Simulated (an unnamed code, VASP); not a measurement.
## MgGe2: VASP beside the unnamed code

```xyz
3
Lattice="3.8025 0.0000 0.0000 0.0000 3.8025 0.0000 0.0000 0.0000 3.0202" Properties=species:S:1:pos:R:3 pbc="T T T"
Mg    0.0000    0.0000    1.5101
Ge    0.0000    1.9012    0.0000
Ge    1.9012    0.0000    0.0000
```

Alike in both runs: task relaxation of cell and atoms; functional PBE; k mesh 4 × 4 × 6; occupations gaussian, width 0.1 eV; no spin polarisation.

|  | VASP | unnamed code |
| --- | --- | --- |
| version | VASP 6.6.1 | unnamed code |
| potentials or method | VASP PAW PBE potentials, release 64 (Mg, Ge_d), cutoff 600 eV | scalar-relativistic, plane waves, PAW |
| valence electrons in the cell | 30 | 38 |

The unnamed code gave:

```
gap on the k mesh at the Fermi level, each at its own relaxed structure (eV) : none
relaxed volume (Å³/atom)                                                     : 21.78
relaxed cell length with the largest relative difference (Å)                 : 3.498
```

**Question.** What did VASP give for the same quantities?

**Answer.** gap on the k mesh at the Fermi level, each at its own relaxed structure (eV): none; relaxed volume (Å³/atom): 21.68; relaxed cell length with the largest relative difference (Å): 3.488.

A gap of «none» marks a metal or a gap that the smearing closes. VASP's potentials hold 30 valence electrons a cell and the unnamed code's 38, so a difference there can come from the potentials and not from the codes.

The k mesh is coarse, so the values compare programs but aren't converged. Noted on VASP's run: the volume moved by over 15 %.

Run times:

|  | VASP | unnamed code |
| --- | --- | --- |
| wall time | not given | 18 s |
| run on | 1 core | 1 thread |
| processor | Intel Xeon 8259CL | Arm Neoverse V1 |
| launch command | `mpirun -np 1 vasp_std > vasp.out` | `dft run input.yaml --threads 1 --pin off --max-ram 2048MiB --backend cpu --events-out ev --progress --plain --runs-dir out` |

Each run was timed once on a shared host, so it is rough. The unnamed code's time covers its whole relaxation, of 9 steps. The unnamed code was a development build.
